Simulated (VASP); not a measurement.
# NiO (rocksalt type) (Fm-3m) in VASP: a series of runs, part 2 of 2

VASP 6.6.1. The steps go on from the part before.

## (4) Electric field gradients, PBEsol, collinear spin, ferromagnetic start

The input, INCAR:

```
SYSTEM = NiO
PREC = Accurate ; ENCUT = 520
EDIFF = 1E-8 ; ISMEAR = -1
SIGMA = 0.03 ; LREAL = .FALSE.
LASPH = .TRUE. ; NELM = 150
ALGO = Normal ; ISIF = 2
LWAVE = .FALSE. ; LCHARG = .FALSE.
ISPIN = 2 ; MAGMOM = 1.5 0
LORBIT = 11 ; LMAXMIX = 4
GGA = PS ; LEFG = .TRUE.
NBANDS = 19
```

The input, KPOINTS:

```
regular mesh
0
G
  16 16 16
  0 0 0
```

The input, POSCAR:

```
NiO
1.0
    0.0000000000      2.1084809203      2.1084809203
    2.1084809203      0.0000000000      2.1084809203
    2.1084809203      2.1084809203      0.0000000000
Ni O
1 1
Direct
    0.0000000000      0.0000000000      0.0000000000
    0.5000000000      0.5000000000      0.5000000000
```

Potentials or basis: VASP PAW PBE potentials, release 64 (Ni, O).

The run is started by

```
> cat potpaw_PBE.64/Ni/POTCAR potpaw_PBE.64/O/POTCAR > POTCAR
> mpirun -np 1 vasp_std > vasp.out
```

OUTCAR:

```text
SYSTEM = NiO
   PREC = Accurate
   ENCUT = 520
   EDIFF = 1E-8
   ISMEAR = -1
   LREAL = .FALSE.
   LASPH = .TRUE.
   NELM = 150
   ISIF = 2
   ISPIN = 2
   LORBIT = 11
   GGA = PS

 ion  position               nearest neighbor table
   1  0.000  0.000  0.000-   2 2.11   2 2.11   2 2.11   2 2.11   2 2.11   2 2.11
   2  0.500  0.500  0.500-   1 2.11   1 2.11   1 2.11   1 2.11   1 2.11   1 2.11

  LATTYP: Found a face centered cubic cell.
 ALAT       =     4.2169618406

  Lattice vectors:

 A1 = (   0.0000000000,   2.1084809203,   2.1084809203)
 A2 = (   2.1084809203,   0.0000000000,   2.1084809203)
 A3 = (   2.1084809203,   2.1084809203,   0.0000000000)

Analysis of symmetry for initial positions (statically):
=====================================================================
 Subroutine PRICEL returns:
 Original cell was already a primitive cell.

 Routine SETGRP: Setting up the symmetry group for a
 face centered cubic supercell.

 Subroutine GETGRP returns: Found 48 space group operations
 (whereof 48 operations were pure point group operations)
 out of a pool of 48 trial point group operations.
[... 1272 lines left out ...]
    total drift:                                0.000000     -0.000000     -0.000000

  FREE ENERGIE OF THE ION-ELECTRON SYSTEM (eV)
  ---------------------------------------------------
  free  energy   TOTEN  =       -12.3451527832 eV

  energy  without entropy=      -12.3404578596  energy(sigma->0) =      -12.34280532

 Electric field gradients (V/A^2)
---------------------------------------------------------------------
 ion       V_xx      V_yy      V_zz      V_xy      V_xz      V_yz
---------------------------------------------------------------------
   1      -0.000    -0.000    -0.000    -0.003    -0.003    -0.003
   2       0.000     0.000     0.000    -0.002    -0.002    -0.002
---------------------------------------------------------------------

 Electric field gradients after diagonalization (V/A^2)
 (convention: |V_zz| > |V_xx| > |V_yy|)
----------------------------------------------------------------------
 ion       V_xx      V_yy      V_zz     asymmetry (V_yy - V_xx)/ V_zz
----------------------------------------------------------------------
   1       0.003     0.003    -0.005       0.000
   2       0.002     0.002    -0.004       0.000
----------------------------------------------------------------------

           NMR quadrupolar parameters

 Cq : quadrupolar parameter    Cq=e*Q*V_zz/h
 eta: asymmetry parameters     (V_yy - V_xx)/ V_zz
 Q  : nuclear electric quadrupole moment in mb (millibarn)
----------------------------------------------------------------------
 ion       Cq(MHz)       eta       Q (mb)
----------------------------------------------------------------------
   1      -0.000       0.000       1.000
   2      -0.000       0.000       1.000
----------------------------------------------------------------------

 total charge

# of ion       s       p       d       tot
------------------------------------------
    1        0.325   0.385   8.255   8.965
    2        1.554   3.369   0.000   4.923
--------------------------------------------------
tot          1.879   3.753   8.255  13.888

 magnetization (x)

# of ion       s       p       d       tot
------------------------------------------
    1        0.010   0.014   1.254   1.279
    2        0.026   0.203   0.000   0.229
--------------------------------------------------
tot          0.036   0.217   1.254   1.507
```

OSZICAR:

```text
N       E                     dE             d eps       ncg     rms          rms(c)
DAV:   1     0.814512300318E+02    0.81451E+02   -0.70108E+03 11858   0.103E+03
DAV:   2    -0.949530891211E+01   -0.90947E+02   -0.79157E+02 11423   0.232E+02
DAV:   3    -0.145791917852E+02   -0.50839E+01   -0.48406E+01 12688   0.551E+01
DAV:   4    -0.146250906051E+02   -0.45899E-01   -0.45843E-01 12288   0.512E+00
DAV:   5    -0.146258256687E+02   -0.73506E-03   -0.73501E-03 12515   0.647E-01    0.147E+01
DAV:   6    -0.138759209444E+02    0.74990E+00   -0.13735E+01 14239   0.624E+01    0.197E+01
DAV:   7    -0.124106583216E+02    0.14653E+01   -0.50447E+00 14089   0.497E+01    0.578E+00
DAV:   8    -0.123458064224E+02    0.64852E-01   -0.23624E-01 14296   0.733E+00    0.313E+00
DAV:   9    -0.123457366588E+02    0.69764E-04   -0.26464E-02 15930   0.187E+00    0.770E-01
DAV:  10    -0.123449602713E+02    0.77639E-03   -0.36552E-03 13735   0.999E-01    0.183E-01
DAV:  11    -0.123451305599E+02   -0.17029E-03   -0.30633E-04 13937   0.248E-01    0.132E-01
DAV:  12    -0.123451427720E+02   -0.12212E-04   -0.12706E-04 15124   0.249E-01    0.324E-02
DAV:  13    -0.123451542732E+02   -0.11501E-04   -0.39296E-05 12420   0.642E-02    0.229E-02
DAV:  14    -0.123451528873E+02    0.13860E-05   -0.42137E-06 14771   0.427E-02    0.828E-03
DAV:  15    -0.123451528314E+02    0.55844E-07   -0.11700E-06 15518   0.152E-02    0.109E-03
DAV:  16    -0.123451527734E+02    0.58032E-07   -0.84273E-08 13417   0.332E-03    0.165E-03
DAV:  17    -0.123451527832E+02   -0.97830E-08   -0.28889E-08 10766   0.438E-03
   1 F= -.12345153E+02 E0= -.12342805E+02  d E =-.469492E-02  mag=     1.5460
```

stdout:

```text
POSCAR found type information on POSCAR NiO
 POSCAR found :  2 types and       2 ions
 scaLAPACK will be used
 -----------------------------------------------------------------------------
|                                                                             |
|                                                                             |
|     You enforced a specific xc type in the INCAR file but a different       |
|     I HOPE YOU KNOW WHAT YOU ARE DOING!                                     |
|                                                                             |
 -----------------------------------------------------------------------------

 LDA part: xc-table for (Slater+PW92), standard interpolation
 POSCAR, INCAR and KPOINTS ok, starting setup
 FFT: planning ... GRIDC
 FFT: planning ... GRID_SOFT
 FFT: planning ... GRID
 WAVECAR not read
 entering main loop
ion   1

ion   2
```

Wall time 78 s (1 thread of Intel Xeon Platinum 8375C at 2.90GHz (Ice Lake), shared host); peak memory 0.2 GiB.

What came out:

```yaml
Free_energy: -12.3452 eV
Pressure: -12.0 GPa
Net_moment: 1.55 μB per cell
Site_moments: Ni +1.28; O +0.23 μB
Largest_electric_field_gradient_by_atom: zero within the noise of the run
Valence_electrons_inside_the_program's_atomic_spheres: Ni 8.96; O 4.92
```

Caveat: the cell stands under tension; the PAW data sets were made with another functional, which shifts forces and pressure a little; a cell with one magnetic atom can't hold antiferromagnetic order, which such compounds often take; semilocal functionals often make such compounds metallic where correlation or magnetic order opens a gap, which also shifts bond lengths. With open d or f shells a metallic result of PBEsol can be an artefact of self-interaction; +U or a hybrid may open a gap.

## (5) Overview

```tsv
task	level	potentials or basis	spin	k mesh for the DOS	occupations for the DOS	gap on the mesh (eV)	pressure (GPa)	moment (μB)
single point	PBE	VASP PAW PBE potentials, release 64 (Ni, O)	off	24 × 24 × 24	tetrahedron	-	-	-
electric field gradients	LDA	VASP PAW LDA potentials, release 64 (Ni, O)	collinear, ferromagnetic start	-	-	none	-24.7	0.14
electric field gradients	PBEsol	VASP PAW PBE potentials, release 64 (Ni, O)	collinear, ferromagnetic start	-	-	none	-12.0	1.55
```

Alike in all rows: cell as given; k mesh 16 × 16 × 16; cutoff (eV) 520; smearing fermi-dirac 0.03 eV.

Caveats: semilocal functionals often make such compounds metallic where correlation or magnetic order opens a gap, which also shifts bond lengths; the cell stands under tension (at least some runs); tetrahedron occupations give inexact forces and stress in metals (at least some runs); the PAW data sets were made with another functional, which shifts forces and pressure a little (at least some runs); a cell with one magnetic atom can't hold antiferromagnetic order, which such compounds often take (at least some runs).

Absolute energies hang on the potentials; compare differences alone.
